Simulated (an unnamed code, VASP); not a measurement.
CO2: VASP beside the unnamed code

INCAR

```
ALGO = Normal ; EDIFF = 1E-6
ENCUT = 520 ; GGA = PE
ISIF = 2 ; ISMEAR = 0
LASPH = True ; LCHARG = True
LELF = True ; LREAL = False
LVHAR = True ; LWAVE = False
NBANDS = 25 ; NELM = 100
PREC = Accurate ; SIGMA = 0.02
```

Contents of KPOINTS:

```
k-points
0
Gamma
  6 6 4
```

File POSCAR:

```
CO2
1.0
    2.6381517545     -2.3651038821      0.0000000000
    2.6381517545      2.3651038821      0.0000000000
    0.0000000000      0.0000000000      6.6562085031
C O
2 4
Direct
    0.0000000000      0.0000000000      0.0000000000
    0.5000000000      0.5000000000      0.5000000000
    0.8211830227      0.1788169773      0.9070930384
    0.1788169773      0.8211830227      0.0929069616
    0.6788169773      0.3211830227      0.4070930384
    0.3211830227      0.6788169773      0.5929069616
```

Input for the unnamed code:

```yaml
crystal:
  lattice:
    - [2.6381517545, -2.3651038821, 0.0]
    - [2.6381517545, 2.3651038821, 0.0]
    - [0.0, 0.0, 6.6562085031]
  atoms:
    - { symbol: C, position: [0.0, 0.0, 0.0] }
    - { symbol: C, position: [0.5, 0.5, 0.5] }
    - { symbol: O, position: [0.8211830227, 0.1788169773, 0.9070930384] }
    - { symbol: O, position: [0.1788169773, 0.8211830227, 0.0929069616] }
    - { symbol: O, position: [0.6788169773, 0.3211830227, 0.4070930384] }
    - { symbol: O, position: [0.3211830227, 0.6788169773, 0.5929069616] }
basis:
  ecutwfc: 420
kpoints:
  mp_grid: { grid: [6, 6, 4] }
hamiltonian:
  xc: pbe
scf:
  occupations: { method: gaussian, width: 0.02 }
output:
  forces: true
  stress: true
  eigenvalues: true
```

Alike in both runs: task single point; functional PBE; k mesh 6 × 6 × 4; occupations gaussian, width 0.02 eV; no spin polarisation.

|  | VASP | unnamed code |
| --- | --- | --- |
| version | VASP 6.6.1 | unnamed code |
| potentials or method | VASP PAW PBE potentials, release 64 (C, O) | scalar-relativistic, plane waves, PAW |
| plane-wave cutoff (eV) | 520 | 420 |
| valence electrons in the cell | 32 | 32 |

VASP gave:

| Item | Value |
| --- | --- |
| gap on the k mesh at the Fermi level (eV) | 7.57 |
| least direct gap on the mesh (eV) | 8.11 |
| pressure (GPa) | 56.0 |
| traceless stress, the component that is largest in VASP (GPa) | -54.62 |
| rms of the force components (eV/Å) | 9.650 |

Problem. Which values does the unnamed code return?

Solution. gap on the k mesh at the Fermi level (eV): 7.57; least direct gap on the mesh (eV): 8.11; pressure (GPa): 52.5; traceless stress, the component that is largest in VASP (GPa): -50.76; rms of the force components (eV/Å): 8.957.

Atom by atom the forces differ by 0.692 eV/Å (rms over components). Both programs put the cell under a high pressure, so it lies far from rest at this level.

Noted on VASP's run: the standard files for N, O and F lose accuracy on very short bonds.
